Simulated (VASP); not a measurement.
A run of VASP 6.6.1 is set up as follows.

The input INCAR:

```
SYSTEM = NbC7
PREC = Accurate
ENCUT = 600
EDIFF = 1E-6
ISMEAR = 0
SIGMA = 0.2
LREAL = .FALSE.
LASPH = .TRUE.
NELM = 120
ALGO = Normal
ISIF = 2
LWAVE = .FALSE.
LCHARG = .FALSE.
GGA = PE
NBANDS = 30
GGA_COMPAT = .FALSE.
```

Contents of KPOINTS:

```
regular mesh
0
G
  3 3 4
  0 0 0
```

Contents of POSCAR:

```
NbC7
1.0
    4.4556590201     -0.0000000023      0.0000000000
   -2.2278295081      3.8587139031      0.0000000000
    0.0000000000      0.0000000000      4.5062029284
Nb C
1 7
Direct
    0.0000000000      0.0000000000      0.0000000000
    0.4425960820      0.8851921640      0.0000000000
    0.4425960820      0.5574039180      0.0000000000
    0.1148078360      0.5574039180      0.0000000000
    0.2253386126      0.1126693063      0.5000000000
    0.8873306937      0.1126693063      0.5000000000
    0.8873306937      0.7746613874      0.5000000000
    0.3333333333      0.6666666667      0.5000000000
```

Potentials or basis: VASP PAW PBE potentials, release 64 (Nb_sv, C).

The run is started by

```console
$ cat potpaw_PBE.64/Nb_sv/POTCAR potpaw_PBE.64/C/POTCAR > POTCAR
$ mpirun -np 1 vasp_std > vasp.out
```

Question: Estimate the pressure.

Answer: -0.3 GPa.

Question: Predict the largest force.

Answer: 0.147 eV/Å.

Stress tensor (GPa, compression positive):
```
-0.06  0.00  0.00
 0.00 -0.06  0.00
 0.00  0.00 -0.80
```

Caveat: the k points lie up to 0.54 Å⁻¹ apart, too coarse for converged energies and pressures of a metal; an odd number of electrons without spin polarisation forces a metal; a magnetic or distorted state may lie lower.

The PBE single point behind this (8 atoms in its input) took 48 s on one MPI rank of Intel Xeon (Emerald Rapids). The host was shared with other jobs.
